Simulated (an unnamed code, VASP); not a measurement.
**Two plane-wave programs on WSeS**

```
CELL_PARAMETERS angstrom
3.21425 0.00000 0.00000
-1.60712 2.78362 0.00000
0.00000 0.00000 31.03517
ATOMIC_POSITIONS crystal
W 0.33333 0.66667 0.29181
S 0.66667 0.33333 0.34133
Se 0.66667 0.33333 0.23683
```

Change from the starting cell: hydrostatic strain -1.0%.

Alike in both runs: task single point; functional HSE06; k mesh 6 × 6 × 1; no spin polarisation.

|  | VASP | unnamed code |
| --- | --- | --- |
| version | VASP 6.6.1 | unnamed code |
| potentials or method | VASP PAW PBE potentials, release 64 (W_sv, S, Se) | plane waves, PAW |
| plane-wave cutoff (eV) | 520 | 420 |
| occupations | gaussian, width 0.01 eV | fixed |
| valence electrons in the cell | 26 | 36 |

|  | VASP | unnamed code | unnamed code less VASP |
| --- | --- | --- | --- |
| gap on the k mesh at the Fermi level (eV) | 2.30 | 2.31 | +0.006 |
| rms of the force components (eV/Å) | 0.111 | 0.091 | -0.0199 |

Atom by atom the forces differ by 0.023 eV/Å (rms over components). VASP's potentials hold 26 valence electrons a cell and the unnamed code's 36, so a difference there can come from the potentials and not from the codes. The unnamed code's warnings: stress exchange threshold loose, stress scf threshold loose.

Spin-orbit coupling is off throughout.

Cost of the runs:

|  | VASP | unnamed code |
| --- | --- | --- |
| wall time | not given | 179 s |
| run on | 1 core | 4 threads |
| processor | Intel Xeon 6975P-C (Granite Rapids) | Intel Xeon at 2.5 GHz (Skylake/Cascade Lake) |
| launch command | `mpirun -np 1 vasp_std > vasp.out` | `dft run input.yaml --threads 4 --pin off --max-ram 5529MiB --backend cpu --events-out ev --progress --plain --runs-dir out` |

Each run was timed once on a host shared with other jobs, which can slow it. A run may also have computed things that aren't shown. The unnamed code was a development build. These times show the scale of the cost.
